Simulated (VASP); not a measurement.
# KPd in VASP: single point with PBE

Aim: the single point of KPd with PBE.

Program: VASP 6.6.1. These are calculated values, not measurements. Logs are shortened: lines on timing, memory, paths and dates and some standing lists are left out, and cuts for length are marked.

### 1 The cell of the first run

The cell holds a sheet with vacuum, 2 atoms: a = 2.925 Å, b = 5.835 Å, c = 23.800 Å, α = 90.00°, β = 90.00°, γ = 90.00°.

### 2 Single point, PBE

INCAR

```
SYSTEM = KPd
PREC = Accurate ; ENCUT = 400
EDIFF = 1E-6 ; ISMEAR = 0
SIGMA = 0.1 ; LREAL = .False.
LASPH = .True. ; NELM = 120
ALGO = Normal ; ISIF = 2
LWAVE = .False. ; LCHARG = .True.
LDIPOL = .True. ; IDIPOL = 3
DIPOL = 0.5 0.5 0.294 ; GGA = PE
LELF = .True. ; LVHAR = .True.
LVACPOTAV = .True. ; NBANDS = 16
GGA_COMPAT = .False. ; NELMDL = -8
```

KPOINTS

```
Automatic mesh
0
Gamma
  18 10 1
  0.5 0.5 0
```

POSCAR

```
KPd
1.0
    2.9246509624      0.0000000000      0.0000000000
    0.0000000000      5.8353885352      0.0000000000
    0.0000000000      0.0000000000     23.8000000000
K Pd
1 1
Direct
    0.5000000000      0.5000000000      0.2941176471
    0.5000000000      0.0000000000      0.2941176471
```

Potentials or basis: VASP PAW PBE potentials, release 64 (K_sv, Pd).

Command:

```
$ cat potpaw_PBE.64/K_sv/POTCAR potpaw_PBE.64/Pd/POTCAR > POTCAR
$ mpirun -np 1 vasp_std > vasp.out
```

OUTCAR:

```text
SYSTEM = KPd
   PREC = Accurate
   ENCUT = 400
   EDIFF = 1E-6
   ISMEAR = 0
   LREAL = .False.
   LASPH = .True.
   NELM = 120
   ISIF = 2
   GGA = PE
   NELMDL = -8

 ion  position               nearest neighbor table
   1  0.500  0.500  0.294-   2 2.92   2 2.92
   2  0.500  0.000  0.294-   1 2.92   1 2.92

  LATTYP: Found a simple orthorhombic cell.
 ALAT       =     2.9246509624
 B/A-ratio  =     1.9952427179
 C/A-ratio  =     8.1377232039

  Lattice vectors:

 A1 = (   2.9246509624,   0.0000000000,   0.0000000000)
 A2 = (   0.0000000000,   5.8353885352,   0.0000000000)
 A3 = (   0.0000000000,   0.0000000000,  23.8000000000)

Analysis of symmetry for initial positions (statically):
=====================================================================
 Subroutine PRICEL returns:
 Original cell was already a primitive cell.

 Routine SETGRP: Setting up the symmetry group for a
 simple orthorhombic supercell.

 Subroutine GETGRP returns: Found  8 space group operations
 (whereof  4 operations were pure point group operations)
 out of a pool of  8 trial point group operations.

The static configuration has the point symmetry C_2v.
 The point group associated with its full space group is D_2h.

Analysis of symmetry for dynamics (positions and initial velocities):
=====================================================================
 Subroutine PRICEL returns:
 Original cell was already a primitive cell.

 Routine SETGRP: Setting up the symmetry group for a
 simple orthorhombic supercell.

 Subroutine GETGRP returns: Found  8 space group operations
 (whereof  4 operations were pure point group operations)
 out of a pool of  8 trial point group operations.

The dynamic configuration has the point symmetry C_2v.
 The point group associated with its full space group is D_2h.

 Subroutine INISYM returns: Found  8 space group operations
 (whereof  4 operations are pure point group operations),
 and found     1 'primitive' translations

----------------------------------------------------------------------------------------

                                     Primitive cell

  volume of cell :     406.1821

  direct lattice vectors                    reciprocal lattice vectors
     2.924650962  0.000000000  0.000000000     0.341921143  0.000000000  0.000000000
     0.000000000  5.835388535  0.000000000     0.000000000  0.171368195  0.000000000
     0.000000000  0.000000000 23.800000000     0.000000000  0.000000000  0.042016807

  length of vectors
     2.924650962  5.835388535 23.800000000     0.341921143  0.171368195  0.042016807

  position of ions in fractional coordinates (direct lattice)
     0.500000000  0.500000000  0.294117647
     0.500000000  0.000000000  0.294117647

  ion indices of the primitive-cell ions
   primitive index   ion index
                 1           1
                 2           2

----------------------------------------------------------------------------------------

 KPOINTS: Automatic mesh

Automatic generation of k-mesh.
 Grid dimensions read from file:
 generate k-points for:   18   10    1

 Generating k-lattice:

  Cartesian coordinates                     Fractional coordinates (reciprocal lattice)
     0.018995619  0.000000000  0.000000000     0.055555556  0.000000000  0.000000000
     0.000000000  0.017136819  0.000000000     0.000000000  0.100000000  0.000000000
     0.000000000  0.000000000  0.042016807     0.000000000  0.000000000  1.000000000

  Length of vectors
     0.018995619  0.017136819  0.042016807

  Shift w.r.t. Gamma in fractional coordinates (k-lattice)
     0.500000000  0.500000000  0.000000000

 Subroutine IBZKPT returns following result:
 ===========================================

 Found     45 irreducible k-points:

 Following reciprocal coordinates:
            Coordinates               Weight
  0.027778  0.050000  0.000000      4.000000
  0.083333  0.050000  0.000000      4.000000
  0.138889  0.050000  0.000000      4.000000
  0.194444  0.050000  0.000000      4.000000
  0.250000  0.050000  0.000000      4.000000
  0.305556  0.050000  0.000000      4.000000
[... 16 lines left out ...]
  0.250000  0.250000  0.000000      4.000000
  0.305556  0.250000  0.000000      4.000000
 [... further k-points ...]
   k-points           NKPTS =     45   k-points in BZ     NKDIM =     45   number of bands    NBANDS=     16
   number of dos      NEDOS =    301   number of ions     NIONS =      2
   total plane-waves  NPLWV = 128000
   dimension x,y,z NGX =    20 NGY =   40 NGZ =  160
   dimension x,y,z NGXF=    40 NGYF=   80 NGZF=  320
   ions per type =               1   1
   NGX,Y,Z   is equivalent  to a cutoff of  11.37, 11.40, 11.18 a.u.
   NGXF,Y,Z  is equivalent  to a cutoff of  22.74, 22.79, 22.35 a.u.
 SYSTEM =  KPd
   PREC   = accura    normal or accurate (medium, high low for compatibility)
   ISTART =      0    job   : 0-new  1-cont  2-samecut
   ICHARG =      2    charge: 1-file 2-atom 10-const
   ISPIN  =      1    spin polarized calculation?
   LNONCOLLINEAR =      F non collinear calculations
   LSORBIT =      F    spin-orbit coupling
   LASPH  =      T    aspherical Exc in radial PAW
   ENCUT  =  400.0 eV  29.40 Ry    5.42 a.u.   4.77  9.52 38.81*2*pi/ulx,y,z
   NELM   =    120;   NELMIN=  2; NELMDL= -8     # of ELM steps
   EDIFF  = 0.1E-05   stopping-criterion for ELM
   LREAL  =      F    real-space projection
   EDIFFG = 0.1E-04   stopping-criterion for IOM
   NSW    =      0    number of steps for IOM
   IBRION =     -1    ionic relax: 0-MD 1-quasi-New 2-CG
   NFREE  =      0    steps in history (QN), initial steepest desc. (CG)
   ISIF   =      2    stress and relaxation
   ISYM   =      2    0-nonsym 1-usesym 2-fastsym
   POTIM  = 0.5000    time-step for ionic-motion
   TEBEG  =    0.0;   TEEND  =   0.0 temperature during run
   PSTRESS=    0.0 pullay stress
   NELECT =      19.0000    total number of electrons
   NUPDOWN=      -1.0000    fix difference up-down
   EMIN   =  10.00;   EMAX   =-10.00  energy-range for DOS
   EFERMI =   0.00;   METHOD = LEGACY
   ISMEAR =     0;   SIGMA  =   0.10  broadening in eV -4-tet -1-fermi 0-gaus
   EFERMI_NEDOS =   21; number of points for ismear=-14 and -15
   IALGO  =     38    algorithm
   IMIX   =      4    mixing-type and parameters
     AMIX     =   0.40;   BMIX     =  1.00
     AMIX_MAG =   1.60;   BMIX_MAG =  1.00
  volume/ion in A,a.u.               =     203.09      1370.53
  Fermi-wavevector in a.u.,A,eV,Ry     =   0.589865  1.114683  4.734017  0.347940
  Thomas-Fermi vector in A             =   1.637684
   LORBIT       =      0    0 simple, 1 ext, 2 COOP (PROOUT), +10 PAW based schemes
   GGA     = PE    functional components
   LHFCALC =     F    Hartree Fock is set to
   AEXX    =    0.0000 exact exchange contribution
   IVDW    =     0    specifies the selected vdW correction
   LEPSILON=     F    determine dielectric tensor
   LRPA    =     F    only Hartree local field effects (RPA)
 non-spin polarized calculation
 Gauss-broadening in eV      SIGMA  =   0.10
  energy-cutoff  :      400.00
  volume of cell :      406.18
 maximum number of plane-waves:      7421
 NGX is ok and might be reduce to    20

 dipolmoment           0.000000      0.000000     -0.000000 electrons x Angstroem

 number of electron      19.0000010 magnetization

 dipolmoment           0.000000      0.000000      0.000000 electrons x Angstroem

 Free energy of the ion-electron system (eV)
  ---------------------------------------------------
  ext. energy  EPLUGINS =         0.00000000
  ---------------------------------------------------
  free energy    TOTEN  =        -4.67986239 eV

  energy without entropy =       -4.66894426  energy(sigma->0) =       -4.67440333

 E-fermi :  -2.7685     XC(G=0):  -1.7622

 val. band max:       -2.7798043073   @ k =   0.0278   0.4500   0.0000
 cond. band min:      -2.7086220811   @ k =   0.3056   0.0500   0.0000
 fundamental gap:      0.0711822262
 Fermi energy:        -2.7684525491

 k-point     1 :       0.0278    0.0500    0.0000
  band No.  band energies     occupation
      1     -34.6070      2.00000
      2     -18.0875      2.00000
      3     -17.9418      2.00000
      4     -17.3080      2.00000
      5      -5.2383      2.00000
      6      -4.3988      2.00000
[... 8 lines left out ...]
     15       1.0299      0.00000
     16       1.0823      0.00000

 k-point     2 :       0.0833    0.0500    0.0000
  band No.  band energies     occupation
      1     -34.5903      2.00000
      2     -18.0721      2.00000
      3     -17.9259      2.00000
      4     -17.4252      2.00000
      5      -5.0761      2.00000
      6      -4.3538      2.00000
[... 8 lines left out ...]
     15       1.1598      0.00000
     16       1.1944      0.00000

 k-point     3 :       0.1389    0.0500    0.0000
  band No.  band energies     occupation
      1     -34.5588      2.00000
      2     -18.0430      2.00000
      3     -17.8957      2.00000
      4     -17.6400      2.00000
      5      -4.7586      2.00000
      6      -4.2721      2.00000
[... 8 lines left out ...]
     15       1.4141      0.00000
     16       1.4539      0.00000

 k-point     4 :       0.1944    0.0500    0.0000
  band No.  band energies     occupation
      1     -34.5158      2.00000
      2     -18.0033      2.00000
      3     -17.9189      2.00000
      4     -17.8547      2.00000
      5      -4.3041      2.00000
      6      -4.1658      2.00000
[... 8 lines left out ...]
     15       1.7314      0.00000
     16       1.9260      0.00000

 k-point     5 :       0.2500    0.0500    0.0000
  band No.  band energies     occupation
      1     -34.4661      2.00000
      2     -18.2233      2.00000
      3     -17.9576      2.00000
      4     -17.8074      2.00000
      5      -4.0615      2.00000
      6      -3.9410      2.00000
[... 8 lines left out ...]
     15       2.1126      0.00000
     16       2.4649      0.00000

 k-point     6 :       0.3056    0.0500    0.0000
  band No.  band energies     occupation
      1     -34.4157      2.00000
      2     -18.5158      2.00000
      3     -17.9113      2.00000
      4     -17.7595      2.00000
      5      -4.2038      2.00000
      6      -3.9522      2.00000
[... 8 lines left out ...]
     15       2.5327      0.00000
     16       2.8802      0.00000
[... 267 lines left out ...]
 k-point    21 :       0.1389    0.2500    0.0000
  band No.  band energies     occupation
      1     -34.5582      2.00000
      2     -18.0435      2.00000
      3     -17.9138      2.00000
      4     -17.6403      2.00000
      5      -4.6912      2.00000
      6      -3.9780      2.00000
[... 8 lines left out ...]
     15       1.5577      0.00000
     16       1.7692      0.00000

 k-point    22 :       0.1944    0.2500    0.0000
  band No.  band energies     occupation
      1     -34.5151      2.00000
      2     -18.0038      2.00000
      3     -17.9193      2.00000
      4     -17.8723      2.00000
      5      -4.2668      2.00000
      6      -3.8974      2.00000
[... 8 lines left out ...]
     15       1.8733      0.00000
     16       2.0145      0.00000

 k-point    23 :       0.2500    0.2500    0.0000
  band No.  band energies     occupation
      1     -34.4655      2.00000
      2     -18.2237      2.00000
      3     -17.9581      2.00000
      4     -17.8246      2.00000
      5      -3.9561      2.00000
      6      -3.8214      2.00000
[... 8 lines left out ...]
     15       2.2711      0.00000
     16       2.3452      0.00000

 k-point    24 :       0.3056    0.2500    0.0000
  band No.  band energies     occupation
      1     -34.4151      2.00000
      2     -18.5163      2.00000
      3     -17.9118      2.00000
      4     -17.7761      2.00000
      5      -4.1606      2.00000
      6      -3.8046      2.00000
[... 8 lines left out ...]
     15       2.7177      0.00000
     16       2.7771      0.00000

 [... further k-points ...]

------------------------ aborting loop because EDIFF is reached ----------------------------------------

 vacuum level on the upper side and lower side of the slab       (xc-potential included)        -0.134        -0.132

  FORCE on cell =-STRESS in cart. coord.  units (eV):
  Direction    XX          YY          ZZ          XY          YZ          ZX
  --------------------------------------------------------------------------------------
  -------------------------------------------------------------------------------------
  Total       -0.0383494      0.0316219     -0.0582625      0.0000000      0.0000000      0.0000000
  in kB       -0.1512683      0.1247320     -0.2298153      0.0000000      0.0000000      0.0000000
  external PRESSURE =      -0.0854506 kB  Pullay stress =       0.0000000 kB

 VOLUME and BASIS-vectors are now :
 -----------------------------------------------------------------------------
  energy-cutoff  :      400.00
  volume of cell :      406.18
      direct lattice vectors                 reciprocal lattice vectors
     2.924650962  0.000000000  0.000000000     0.341921143  0.000000000  0.000000000
     0.000000000  5.835388535  0.000000000     0.000000000  0.171368195  0.000000000
     0.000000000  0.000000000 23.800000000     0.000000000  0.000000000  0.042016807

 POSITION                                       TOTAL-FORCE (eV/Angst)
 -----------------------------------------------------------------------------------
      1.46233      2.91769      7.00000         0.000000      0.000000      0.000000
      1.46233      0.00000      7.00000         0.000000      0.000000     -0.000000
 -----------------------------------------------------------------------------------
    total drift:                               -0.000000      0.000000      0.000044

  FREE ENERGIE OF THE ION-ELECTRON SYSTEM (eV)
  ---------------------------------------------------
  free  energy   TOTEN  =        -4.6798623928 eV

  energy  without entropy=       -4.6689442600  energy(sigma->0) =       -4.67440333

 vacuum level on the upper side and lower side of the slab         0.895         0.895
```

It took 7.2 min on 1 thread of Intel Xeon 8481C, shared host; peak memory 0.49 GiB.

Results:

| Quantity | Value |
| --- | --- |
| Free energy | -4.6799 eV |
| Band gap on the k mesh | zero (an odd number of electrons rules out a gap without spin polarisation) |
| Work function of the upper face | 3.66 eV |
| Work function of the lower face | 3.66 eV |

The gap in the log of VASP goes by the Fermi energy; the results here count the filled bands.